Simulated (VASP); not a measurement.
# TaC (Fm-3m) in VASP: single point with r2SCAN

Aim: the single point of TaC with r2SCAN.

All numbers are computed with VASP 6.6.1; they aren't measurements. Logs are shortened: lines on timing, memory, paths and dates and some standing lists are left out, and cuts for length are marked.

## Step 1: The cell of the first run

Symmetry: Fm-3m, No. 225, cubic system. Conventional cell: a = 4.446 Å, b = 4.446 Å, c = 4.446 Å, α = 90.00°, β = 90.00°, γ = 90.00°. Ta (site symmetry m-3m) has 6 C at 2.22 Å within 2.9 Å. Within 2.9 Å of C (site symmetry m-3m) lie 6 Ta at 2.22 Å.

## Step 2: Single point, r2SCAN

File POSCAR:

```
TaC
1.0
    0.0000000000      2.2230000000      2.2230000000
    2.2230000000      0.0000000000      2.2230000000
    2.2230000000      2.2230000000      0.0000000000
Ta C
1 1
Direct
    0.0000000000      0.0000000000      0.0000000000
    0.5000000000      0.5000000000      0.5000000000
```

File INCAR.step1:

```
SYSTEM = TaC
PREC = Accurate
ENCUT = 770
ISMEAR = -1
SIGMA = 0.15
LREAL = .False.
LASPH = .True.
NELM = 120
NBANDS = 16
GGA = PE
ALGO = Normal
EDIFF = 1E-5
LWAVE = .True.
LCHARG = .False.
GGA_COMPAT = .False.
```

File INCAR.step2:

```
SYSTEM = TaC
PREC = Accurate
ENCUT = 770
EDIFF = 1E-6
ISMEAR = -1
SIGMA = 0.15
LREAL = .False.
LASPH = .True.
NELM = 120
ALGO = Normal
ISIF = 2
LWAVE = .False.
LCHARG = .False.
METAGGA = R2SCAN
LMIXTAU = .True.
NBANDS = 16
ISTART = 1
GGA_COMPAT = .False.
```

File KPOINTS:

```
Automatic mesh
0
Gamma
  7 7 7
  0 0 0
```

Potentials or basis: VASP PAW PBE potentials, release 64 (Ta_sv_GW, C).

Run with:

```console
cat potpaw_PBE.64/Ta_sv_GW/POTCAR potpaw_PBE.64/C/POTCAR > POTCAR
cp INCAR.step1 INCAR
mpirun -np 1 vasp_std > vasp.out
cp INCAR.step2 INCAR
mpirun -np 1 vasp_std > vasp.out
```

OUTCAR:

```text
SYSTEM = TaC
   PREC = Accurate
   ENCUT = 770
   EDIFF = 1E-6
   ISMEAR = -1
   LREAL = .False.
   LASPH = .True.
   NELM = 120
   ISIF = 2
   METAGGA = R2SCAN
   ISTART = 1

 ion  position               nearest neighbor table
   1  0.000  0.000  0.000-   2 2.22   2 2.22   2 2.22   2 2.22   2 2.22   2 2.22
   2  0.500  0.500  0.500-   1 2.22   1 2.22   1 2.22   1 2.22   1 2.22   1 2.22

  LATTYP: Found a face centered cubic cell.
 ALAT       =     4.4460000000

  Lattice vectors:

 A1 = (   0.0000000000,   2.2230000000,   2.2230000000)
 A2 = (   2.2230000000,   0.0000000000,   2.2230000000)
 A3 = (   2.2230000000,   2.2230000000,   0.0000000000)

Analysis of symmetry for initial positions (statically):
=====================================================================
 Subroutine PRICEL returns:
 Original cell was already a primitive cell.

 Routine SETGRP: Setting up the symmetry group for a
 face centered cubic supercell.

 Subroutine GETGRP returns: Found 48 space group operations
 (whereof 48 operations were pure point group operations)
 out of a pool of 48 trial point group operations.

The static configuration has the point symmetry O_h .

Analysis of symmetry for dynamics (positions and initial velocities):
=====================================================================
 Subroutine PRICEL returns:
 Original cell was already a primitive cell.

 Routine SETGRP: Setting up the symmetry group for a
 face centered cubic supercell.

 Subroutine GETGRP returns: Found 48 space group operations
 (whereof 48 operations were pure point group operations)
 out of a pool of 48 trial point group operations.

The dynamic configuration has the point symmetry O_h .

 Subroutine INISYM returns: Found 48 space group operations
 (whereof 48 operations are pure point group operations),
 and found     1 'primitive' translations

----------------------------------------------------------------------------------------

                                     Primitive cell

  volume of cell :      21.9709

  direct lattice vectors                    reciprocal lattice vectors
     0.000000000  2.223000000  2.223000000    -0.224921278  0.224921278  0.224921278
     2.223000000  0.000000000  2.223000000     0.224921278 -0.224921278  0.224921278
     2.223000000  2.223000000  0.000000000     0.224921278  0.224921278 -0.224921278

  length of vectors
     3.143796749  3.143796749  3.143796749     0.389575080  0.389575080  0.389575080

  position of ions in fractional coordinates (direct lattice)
     0.000000000  0.000000000  0.000000000
     0.500000000  0.500000000  0.500000000

  ion indices of the primitive-cell ions
   primitive index   ion index
                 1           1
                 2           2

----------------------------------------------------------------------------------------

 KPOINTS: Automatic mesh

Automatic generation of k-mesh.
 Grid dimensions read from file:
 generate k-points for:    7    7    7

 Generating k-lattice:

  Cartesian coordinates                     Fractional coordinates (reciprocal lattice)
    -0.032131611  0.032131611  0.032131611     0.142857143  0.000000000  0.000000000
     0.032131611 -0.032131611  0.032131611     0.000000000  0.142857143  0.000000000
     0.032131611  0.032131611 -0.032131611     0.000000000  0.000000000  0.142857143

  Length of vectors
     0.055653583  0.055653583  0.055653583

  Shift w.r.t. Gamma in fractional coordinates (k-lattice)
     0.000000000  0.000000000  0.000000000

 Subroutine IBZKPT returns following result:
 ===========================================

 Found     20 irreducible k-points:

 Following reciprocal coordinates:
            Coordinates               Weight
  0.000000  0.000000  0.000000      1.000000
  0.142857  0.000000  0.000000      8.000000
  0.285714  0.000000  0.000000      8.000000
  0.428571  0.000000  0.000000      8.000000
  0.142857  0.142857  0.000000      6.000000
  0.285714  0.142857  0.000000     24.000000
[... 12 lines left out ...]
 -0.428571  0.428571  0.142857     24.000000
 -0.285714  0.428571  0.142857     24.000000
   k-points           NKPTS =     20   k-points in BZ     NKDIM =     20   number of bands    NBANDS=     16
   number of dos      NEDOS =    301   number of ions     NIONS =      2
   total plane-waves  NPLWV =  21952
   dimension x,y,z NGX =    28 NGY =   28 NGZ =   28
   dimension x,y,z NGXF=    56 NGYF=   56 NGZF=   56
   ions per type =               1   1
   NGX,Y,Z   is equivalent  to a cutoff of  14.81, 14.81, 14.81 a.u.
   NGXF,Y,Z  is equivalent  to a cutoff of  29.61, 29.61, 29.61 a.u.
 SYSTEM =  TaC
   PREC   = accura    normal or accurate (medium, high low for compatibility)
   ISTART =      1    job   : 0-new  1-cont  2-samecut
   ICHARG =      0    charge: 1-file 2-atom 10-const
   ISPIN  =      1    spin polarized calculation?
   LNONCOLLINEAR =      F non collinear calculations
   LSORBIT =      F    spin-orbit coupling
   LASPH  =      T    aspherical Exc in radial PAW
   ENCUT  =  770.0 eV  56.59 Ry    7.52 a.u.   7.11  7.11  7.11*2*pi/ulx,y,z
   NELM   =    120;   NELMIN=  2; NELMDL=  0     # of ELM steps
   EDIFF  = 0.1E-05   stopping-criterion for ELM
   LREAL  =      F    real-space projection
   EDIFFG = 0.1E-04   stopping-criterion for IOM
   NSW    =      0    number of steps for IOM
   IBRION =     -1    ionic relax: 0-MD 1-quasi-New 2-CG
   NFREE  =      0    steps in history (QN), initial steepest desc. (CG)
   ISIF   =      2    stress and relaxation
   ISYM   =      2    0-nonsym 1-usesym 2-fastsym
   POTIM  = 0.5000    time-step for ionic-motion
   TEBEG  =    0.0;   TEEND  =   0.0 temperature during run
   PSTRESS=    0.0 pullay stress
   NELECT =      17.0000    total number of electrons
   NUPDOWN=      -1.0000    fix difference up-down
   EMIN   =  10.00;   EMAX   =-10.00  energy-range for DOS
   EFERMI =   0.00;   METHOD = LEGACY
   ISMEAR =    -1;   SIGMA  =   0.15  broadening in eV -4-tet -1-fermi 0-gaus
   EFERMI_NEDOS =   21; number of points for ismear=-14 and -15
   IALGO  =     38    algorithm
   IMIX   =      4    mixing-type and parameters
     AMIX     =   0.40;   BMIX     =  1.00
     AMIX_MAG =   1.60;   BMIX_MAG =  1.00
  volume/ion in A,a.u.               =      10.99        74.13
  Fermi-wavevector in a.u.,A,eV,Ry     =   1.502940  2.840145 30.733234  2.258829
  Thomas-Fermi vector in A             =   2.614115
   LORBIT       =      0    0 simple, 1 ext, 2 COOP (PROOUT), +10 PAW based schemes
   METAGGA = R2SCAN    functional components
   LHFCALC =     F    Hartree Fock is set to
   AEXX    =    0.0000 exact exchange contribution
   IVDW    =     0    specifies the selected vdW correction
   LEPSILON=     F    determine dielectric tensor
   LRPA    =     F    only Hartree local field effects (RPA)
 non-spin polarized calculation
  energy-cutoff  :      770.00
  volume of cell :       21.97
 maximum number of plane-waves:      1077
   NGX = 15   NGY = 15   NGZ = 15

 number of electron      17.0000000 magnetization

 Free energy of the ion-electron system (eV)
  ---------------------------------------------------
  ext. energy  EPLUGINS =         0.00000000
  ---------------------------------------------------
  free energy    TOTEN  =       -62.43630450 eV

  energy without entropy =      -62.39955626  energy(sigma->0) =      -62.41793038

 E-fermi :  12.6186     XC(G=0): -14.5677

 val. band max:       12.5880141150   @ k =  -0.4286   0.2857   0.0000
 cond. band min:      12.8994405194   @ k =   0.4286   0.1429   0.0000
 fundamental gap:      0.3114264044
 Fermi energy:        12.6185814169

 k-point     1 :       0.0000    0.0000    0.0000
  band No.  band energies     occupation
      1     -58.3142      2.00000
      2     -23.7880      2.00000
      3     -23.7880      2.00000
      4     -23.7880      2.00000
      5      -3.1451      2.00000
      6      11.2649      1.99976
[... 8 lines left out ...]
     15      23.1299      0.00000
     16      37.1888      0.00000

 k-point     2 :       0.1429    0.0000    0.0000
  band No.  band energies     occupation
      1     -58.3046      2.00000
      2     -23.9385      2.00000
      3     -23.8026      2.00000
      4     -23.8026      2.00000
      5      -2.5644      2.00000
      6       9.1283      2.00000
[... 8 lines left out ...]
     15      24.4858      0.00000
     16      33.2181      0.00000

 k-point     3 :       0.2857    0.0000    0.0000
  band No.  band energies     occupation
      1     -58.2830      2.00000
      2     -24.2634      2.00000
      3     -23.8353      2.00000
      4     -23.8353      2.00000
      5      -1.0403      2.00000
      6       6.3942      2.00000
[... 8 lines left out ...]
     15      26.3672      0.00000
     16      29.8106      0.00000

 k-point     4 :       0.4286    0.0000    0.0000
  band No.  band energies     occupation
      1     -58.2657      2.00000
      2     -24.5118      2.00000
      3     -23.8613      2.00000
      4     -23.8613      2.00000
      5       0.8526      2.00000
      6       4.0240      2.00000
[... 8 lines left out ...]
     15      26.0963      0.00000
     16      26.0963      0.00000
[... 248 lines left out ...]
 k-point    18 :      -0.4286    0.2857    0.1429
  band No.  band energies     occupation
      1     -58.2547      2.00000
      2     -24.3893      2.00000
      3     -24.0980      2.00000
      4     -23.9423      2.00000
      5       0.2736      2.00000
      6       5.1962      2.00000
[... 8 lines left out ...]
     15      25.9096      0.00000
     16      26.9244      0.00000

 k-point    19 :      -0.4286    0.4286    0.1429
  band No.  band energies     occupation
      1     -58.2489      2.00000
      2     -24.3750      2.00000
      3     -24.1141      2.00000
      4     -24.0329      2.00000
      5      -0.4480      2.00000
      6       6.8343      2.00000
[... 8 lines left out ...]
     15      25.4706      0.00000
     16      28.4214      0.00000

 k-point    20 :      -0.2857    0.4286    0.1429
  band No.  band energies     occupation
      1     -58.2475      2.00000
      2     -24.2834      2.00000
      3     -24.2514      2.00000
      4     -24.0173      2.00000
      5      -0.0469      2.00000
      6       6.3311      2.00000
[... 8 lines left out ...]
     15      25.9903      0.00000
     16      26.6639      0.00000

------------------------ aborting loop because EDIFF is reached ----------------------------------------

  FORCE on cell =-STRESS in cart. coord.  units (eV):
  Direction    XX          YY          ZZ          XY          YZ          ZX
  --------------------------------------------------------------------------------------
  -------------------------------------------------------------------------------------
  Total        0.5014107      0.5014107      0.5014107     -0.0000000     -0.0000000     -0.0000000
  in kB       36.5641799     36.5641799     36.5641799     -0.0000000     -0.0000000     -0.0000000
  external PRESSURE =      36.5641799 kB  Pullay stress =       0.0000000 kB

 VOLUME and BASIS-vectors are now :
 -----------------------------------------------------------------------------
  energy-cutoff  :      770.00
  volume of cell :       21.97
      direct lattice vectors                 reciprocal lattice vectors
     0.000000000  2.223000000  2.223000000    -0.224921278  0.224921278  0.224921278
     2.223000000  0.000000000  2.223000000     0.224921278 -0.224921278  0.224921278
     2.223000000  2.223000000  0.000000000     0.224921278  0.224921278 -0.224921278

 POSITION                                       TOTAL-FORCE (eV/Angst)
 -----------------------------------------------------------------------------------
      0.00000      0.00000      0.00000         0.000000      0.000000      0.000000
      2.22300      2.22300      2.22300         0.000000      0.000000     -0.000000
 -----------------------------------------------------------------------------------
    total drift:                               -0.000000      0.000000      0.000000

  FREE ENERGIE OF THE ION-ELECTRON SYSTEM (eV)
  ---------------------------------------------------
  free  energy   TOTEN  =       -62.4363045045 eV

  energy  without entropy=      -62.3995562561  energy(sigma->0) =      -62.41793038
```

Wall time 50 s (1 thread of AMD EPYC 7R13 (Zen 3), shared host); peak memory 0.15 GiB.

Results:

| Quantity | Value |
| --- | --- |
| Free energy | -62.4363 eV |
| Pressure | 3.7 GPa |
| Band gap on the k mesh | zero (an odd number of electrons rules out a gap without spin polarisation) |

Caveat: the cell stands under pressure; the PAW data sets were made with another functional, which shifts forces and pressure a little; spin-orbit coupling is left out, which moves the levels of the heavy elements; an odd number of electrons without spin polarisation forces a metal; a magnetic or distorted state may lie lower.

The gap in the log of VASP goes by the Fermi energy; the results here count the filled bands.